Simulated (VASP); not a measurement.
# AlRu (Pm-3m) in VASP: single point with PBE

Aim: the single point of AlRu with PBE.

Everything below comes from runs of VASP 6.6.1. Logs are shortened: lines on timing, memory, paths and dates and some standing lists are left out, and cuts for length are marked.

## (1) The cell of the first run

It takes space group Pm-3m (No. 221, cubic). Conventional cell: a = 3.003 Å, b = 3.003 Å, c = 3.003 Å, α = 90.00°, β = 90.00°, γ = 90.00°. Al (site symmetry m-3m) has 8 Ru at 2.60 Å and 6 Al at 3.00 Å within 3.4 Å. Ru (site symmetry m-3m) has 8 Al at 2.60 Å and 6 Ru at 3.00 Å within 3.4 Å.

## (2) Single point, PBE (13.54 Å³/atom)

File INCAR:

```
SYSTEM = AlRu
PREC     = Accurate       ! precision mode
ENCUT    = 500            ! plane-wave cutoff, eV
EDIFF    = 1E-6           ! SCF threshold, eV
ISMEAR   = 0              ! smearing method
SIGMA    = 0.05           ! smearing width, eV
LREAL    = .False.        ! projectors in reciprocal space
LASPH    = .True.         ! aspherical terms in the spheres
NELM     = 120            ! most SCF steps
ALGO     = Normal         ! electronic algorithm
ISIF     = 2              ! what is computed and relaxed
LWAVE    = .False.        ! write WAVECAR
LCHARG   = .True.         ! write CHGCAR
GGA      = PE             ! functional
LELF     = .True.         ! ELF
LVHAR    = .True.       
NBANDS   = 16             ! bands
GGA_COMPAT= .False.
```

File KPOINTS:

```
Automatic mesh
0
Gamma
  12 12 12
  0 0 0
```

File POSCAR:

```
AlRu
1.0
    3.0032115234      0.0000000000      0.0000000000
    0.0000000000      3.0032115234      0.0000000000
    0.0000000000      0.0000000000      3.0032115234
Al Ru
1 1
Direct
    0.0000000000      0.0000000000      0.0000000000
    0.5000000000      0.5000000000      0.5000000000
```

Potentials or basis: VASP PAW PBE potentials, release 64 (Al, Ru_pv).

The run is started by

```console
$ cat potpaw_PBE.64/Al/POTCAR potpaw_PBE.64/Ru_pv/POTCAR > POTCAR
$ mpirun -np 1 vasp_std > vasp.out
```

OUTCAR:

```text
SYSTEM = AlRu
   PREC = Accurate
   ENCUT = 500
   EDIFF = 1E-6
   ISMEAR = 0
   LREAL = .False.
   LASPH = .True.
   NELM = 120
   ISIF = 2
   GGA = PE

 ion  position               nearest neighbor table
   1  0.000  0.000  0.000-   2 2.60   2 2.60   2 2.60   2 2.60   2 2.60   2 2.60   2 2.60   2 2.60

   2  0.500  0.500  0.500-   1 2.60   1 2.60   1 2.60   1 2.60   1 2.60   1 2.60   1 2.60   1 2.60

  LATTYP: Found a simple cubic cell.
 ALAT       =     3.0032115234

  Lattice vectors:

 A1 = (   3.0032115234,   0.0000000000,   0.0000000000)
 A2 = (   0.0000000000,   3.0032115234,   0.0000000000)
 A3 = (   0.0000000000,   0.0000000000,   3.0032115234)

Analysis of symmetry for initial positions (statically):
=====================================================================
 Subroutine PRICEL returns:
 Original cell was already a primitive cell.

 Routine SETGRP: Setting up the symmetry group for a
 simple cubic supercell.

 Subroutine GETGRP returns: Found 48 space group operations
 (whereof 48 operations were pure point group operations)
 out of a pool of 48 trial point group operations.

The static configuration has the point symmetry O_h .

Analysis of symmetry for dynamics (positions and initial velocities):
=====================================================================
 Subroutine PRICEL returns:
 Original cell was already a primitive cell.

 Routine SETGRP: Setting up the symmetry group for a
 simple cubic supercell.

 Subroutine GETGRP returns: Found 48 space group operations
 (whereof 48 operations were pure point group operations)
 out of a pool of 48 trial point group operations.

The dynamic configuration has the point symmetry O_h .

 Subroutine INISYM returns: Found 48 space group operations
 (whereof 48 operations are pure point group operations),
 and found     1 'primitive' translations

----------------------------------------------------------------------------------------

                                     Primitive cell

  volume of cell :      27.0868

  direct lattice vectors                    reciprocal lattice vectors
     3.003211523  0.000000000  0.000000000     0.332976879  0.000000000  0.000000000
     0.000000000  3.003211523  0.000000000     0.000000000  0.332976879  0.000000000
     0.000000000  0.000000000  3.003211523     0.000000000  0.000000000  0.332976879

  length of vectors
     3.003211523  3.003211523  3.003211523     0.332976879  0.332976879  0.332976879

  position of ions in fractional coordinates (direct lattice)
     0.000000000  0.000000000  0.000000000
     0.500000000  0.500000000  0.500000000

  ion indices of the primitive-cell ions
   primitive index   ion index
                 1           1
                 2           2

----------------------------------------------------------------------------------------

 KPOINTS: Automatic mesh

Automatic generation of k-mesh.
 Grid dimensions read from file:
 generate k-points for:   12   12   12

 Generating k-lattice:

  Cartesian coordinates                     Fractional coordinates (reciprocal lattice)
     0.027748073  0.000000000  0.000000000     0.083333333  0.000000000  0.000000000
     0.000000000  0.027748073  0.000000000     0.000000000  0.083333333  0.000000000
     0.000000000  0.000000000  0.027748073     0.000000000  0.000000000  0.083333333

  Length of vectors
     0.027748073  0.027748073  0.027748073

  Shift w.r.t. Gamma in fractional coordinates (k-lattice)
     0.000000000  0.000000000  0.000000000

 Subroutine IBZKPT returns following result:
 ===========================================

 Found     84 irreducible k-points:

 Following reciprocal coordinates:
            Coordinates               Weight
  0.000000  0.000000  0.000000      1.000000
  0.083333  0.000000  0.000000      6.000000
  0.166667  0.000000  0.000000      6.000000
  0.250000  0.000000  0.000000      6.000000
  0.333333  0.000000  0.000000      6.000000
  0.416667  0.000000  0.000000      6.000000
[... 16 lines left out ...]
  0.333333  0.333333  0.000000     12.000000
  0.416667  0.333333  0.000000     24.000000
 [... further k-points ...]
   k-points           NKPTS =     84   k-points in BZ     NKDIM =     84   number of bands    NBANDS=     16
   number of dos      NEDOS =    301   number of ions     NIONS =      2
   total plane-waves  NPLWV =  13824
   dimension x,y,z NGX =    24 NGY =   24 NGZ =   24
   dimension x,y,z NGXF=    48 NGYF=   48 NGZF=   48
   ions per type =               1   1
   NGX,Y,Z   is equivalent  to a cutoff of  13.29, 13.29, 13.29 a.u.
   NGXF,Y,Z  is equivalent  to a cutoff of  26.57, 26.57, 26.57 a.u.
 SYSTEM =  AlRu
   PREC   = accura    normal or accurate (medium, high low for compatibility)
   ISTART =      0    job   : 0-new  1-cont  2-samecut
   ICHARG =      2    charge: 1-file 2-atom 10-const
   ISPIN  =      1    spin polarized calculation?
   LNONCOLLINEAR =      F non collinear calculations
   LSORBIT =      F    spin-orbit coupling
   LASPH  =      T    aspherical Exc in radial PAW
   ENCUT  =  500.0 eV  36.75 Ry    6.06 a.u.   5.48  5.48  5.48*2*pi/ulx,y,z
   NELM   =    120;   NELMIN=  2; NELMDL= -5     # of ELM steps
   EDIFF  = 0.1E-05   stopping-criterion for ELM
   LREAL  =      F    real-space projection
   EDIFFG = 0.1E-04   stopping-criterion for IOM
   NSW    =      0    number of steps for IOM
   IBRION =     -1    ionic relax: 0-MD 1-quasi-New 2-CG
   NFREE  =      0    steps in history (QN), initial steepest desc. (CG)
   ISIF   =      2    stress and relaxation
   ISYM   =      2    0-nonsym 1-usesym 2-fastsym
   POTIM  = 0.5000    time-step for ionic-motion
   TEBEG  =    0.0;   TEEND  =   0.0 temperature during run
   PSTRESS=    0.0 pullay stress
   NELECT =      17.0000    total number of electrons
   NUPDOWN=      -1.0000    fix difference up-down
   EMIN   =  10.00;   EMAX   =-10.00  energy-range for DOS
   EFERMI =   0.00;   METHOD = LEGACY
   ISMEAR =     0;   SIGMA  =   0.05  broadening in eV -4-tet -1-fermi 0-gaus
   EFERMI_NEDOS =   21; number of points for ismear=-14 and -15
   IALGO  =     38    algorithm
   IMIX   =      4    mixing-type and parameters
     AMIX     =   0.40;   BMIX     =  1.00
     AMIX_MAG =   1.60;   BMIX_MAG =  1.00
  volume/ion in A,a.u.               =      13.54        91.40
  Fermi-wavevector in a.u.,A,eV,Ry     =   1.401647  2.648728 26.730188  1.964613
  Thomas-Fermi vector in A             =   2.524487
   LORBIT       =      0    0 simple, 1 ext, 2 COOP (PROOUT), +10 PAW based schemes
   GGA     = PE    functional components
   LHFCALC =     F    Hartree Fock is set to
   AEXX    =    0.0000 exact exchange contribution
   IVDW    =     0    specifies the selected vdW correction
   LEPSILON=     F    determine dielectric tensor
   LRPA    =     F    only Hartree local field effects (RPA)
 non-spin polarized calculation
 Gauss-broadening in eV      SIGMA  =   0.05
  energy-cutoff  :      500.00
  volume of cell :       27.09
 maximum number of plane-waves:       715
 NGX is ok and might be reduce to    24

 number of electron      16.9999996 magnetization

 Free energy of the ion-electron system (eV)
  ---------------------------------------------------
  ext. energy  EPLUGINS =         0.00000000
  ---------------------------------------------------
  free energy    TOTEN  =       -14.26590957 eV

  energy without entropy =      -14.26379545  energy(sigma->0) =      -14.26485251

 E-fermi :  10.5428     XC(G=0): -12.5070

 val. band max:       10.5360287268   @ k =   0.0833   0.0833   0.0000
 cond. band min:      10.5560559142   @ k =   0.2500   0.0833   0.0833
 fundamental gap:      0.0200271874
 Fermi energy:        10.5428296204

 k-point     1 :       0.0000    0.0000    0.0000
  band No.  band energies     occupation
      1     -31.2119      2.00000
      2     -31.2119      2.00000
      3     -31.2119      2.00000
      4       0.9465      2.00000
      5       7.0522      2.00000
      6       7.0522      2.00000
[... 8 lines left out ...]
     15      22.6714      0.00000
     16      25.4411      0.00000

 k-point     2 :       0.0833    0.0000    0.0000
  band No.  band energies     occupation
      1     -31.2255      2.00000
      2     -31.2108      2.00000
      3     -31.2108      2.00000
      4       1.0785      2.00000
      5       7.0960      2.00000
      6       7.0982      2.00000
[... 8 lines left out ...]
     15      22.6717      0.00000
     16      25.8650      0.00000

 k-point     3 :       0.1667    0.0000    0.0000
  band No.  band energies     occupation
      1     -31.2624      2.00000
      2     -31.2077      2.00000
      3     -31.2077      2.00000
      4       1.4665      2.00000
      5       7.1754      2.00000
      6       7.2282      2.00000
[... 8 lines left out ...]
     15      22.7348      0.00000
     16      27.2028      0.00000

 k-point     4 :       0.2500    0.0000    0.0000
  band No.  band energies     occupation
      1     -31.3125      2.00000
      2     -31.2034      2.00000
      3     -31.2034      2.00000
      4       2.0877      2.00000
      5       7.1273      2.00000
      6       7.4166      2.00000
[... 8 lines left out ...]
     15      23.2464      0.00000
     16      26.9075      0.00000

 k-point     5 :       0.3333    0.0000    0.0000
  band No.  band energies     occupation
      1     -31.3623      2.00000
      2     -31.1992      2.00000
      3     -31.1992      2.00000
      4       2.9060      2.00000
      5       6.7362      2.00000
      6       7.6193      2.00000
[... 8 lines left out ...]
     15      23.5573      0.00000
     16      25.3829      0.00000

 k-point     6 :       0.4167    0.0000    0.0000
  band No.  band energies     occupation
      1     -31.3985      2.00000
      2     -31.1960      2.00000
      3     -31.1960      2.00000
      4       3.8704      2.00000
      5       5.9543      2.00000
      6       7.7786      2.00000
[... 8 lines left out ...]
     15      23.7125      0.00000
     16      23.9787      0.00000
[... 267 lines left out ...]
 k-point    21 :       0.4167    0.2500    0.0000
  band No.  band energies     occupation
      1     -31.3862      2.00000
      2     -31.2928      2.00000
      3     -31.1874      2.00000
      4       4.4446      2.00000
      5       6.3086      2.00000
      6       8.3290      2.00000
[... 8 lines left out ...]
     15      22.6729      0.00000
     16      24.4361      0.00000

 k-point    22 :       0.5000    0.2500    0.0000
  band No.  band energies     occupation
      1     -31.3992      2.00000
      2     -31.2914      2.00000
      3     -31.1863      2.00000
      4       4.8619      2.00000
      5       5.9497      2.00000
      6       8.4329      2.00000
[... 8 lines left out ...]
     15      22.6728      0.00000
     16      24.1472      0.00000

 k-point    23 :       0.3333    0.3333    0.0000
  band No.  band energies     occupation
      1     -31.3466      2.00000
      2     -31.3432      2.00000
      3     -31.1862      2.00000
      4       4.2159      2.00000
      5       6.7616      2.00000
      6       8.4223      2.00000
[... 8 lines left out ...]
     15      22.9971      0.00000
     16      25.2856      0.00000

 k-point    24 :       0.4167    0.3333    0.0000
  band No.  band energies     occupation
      1     -31.3801      2.00000
      2     -31.3406      2.00000
      3     -31.1831      2.00000
      4       4.5850      2.00000
      5       6.6875      2.00000
      6       8.6684      2.00000
[... 8 lines left out ...]
     15      22.8465      0.00000
     16      25.6329      0.00000

 [... further k-points ...]

------------------------ aborting loop because EDIFF is reached ----------------------------------------

  FORCE on cell =-STRESS in cart. coord.  units (eV):
  Direction    XX          YY          ZZ          XY          YZ          ZX
  --------------------------------------------------------------------------------------
  -------------------------------------------------------------------------------------
  Total       -0.0037471     -0.0037471     -0.0037471     -0.0000000     -0.0000000      0.0000000
  in kB       -0.2216386     -0.2216386     -0.2216386     -0.0000000     -0.0000000      0.0000000
  external PRESSURE =      -0.2216386 kB  Pullay stress =       0.0000000 kB

 VOLUME and BASIS-vectors are now :
 -----------------------------------------------------------------------------
  energy-cutoff  :      500.00
  volume of cell :       27.09
      direct lattice vectors                 reciprocal lattice vectors
     3.003211523  0.000000000  0.000000000     0.332976879  0.000000000  0.000000000
     0.000000000  3.003211523  0.000000000     0.000000000  0.332976879  0.000000000
     0.000000000  0.000000000  3.003211523     0.000000000  0.000000000  0.332976879

 POSITION                                       TOTAL-FORCE (eV/Angst)
 -----------------------------------------------------------------------------------
      0.00000      0.00000      0.00000         0.000000      0.000000      0.000000
      1.50161      1.50161      1.50161         0.000000      0.000000      0.000000
 -----------------------------------------------------------------------------------
    total drift:                                0.000000     -0.000000     -0.000000

  FREE ENERGIE OF THE ION-ELECTRON SYSTEM (eV)
  ---------------------------------------------------
  free  energy   TOTEN  =       -14.2659095680 eV

  energy  without entropy=      -14.2637954470  energy(sigma->0) =      -14.26485251
```

Run time: 30 s. Hardware: 1 thread of Intel Xeon (Emerald Rapids), shared host; peak memory 0.16 GiB.

What came out:

- Free energy: -14.2659 eV
- Pressure: 0.0 GPa
- Band gap on the k mesh: zero (an odd number of electrons rules out a gap without spin polarisation)

The gap in the log of VASP goes by the Fermi energy; the results here count the filled bands.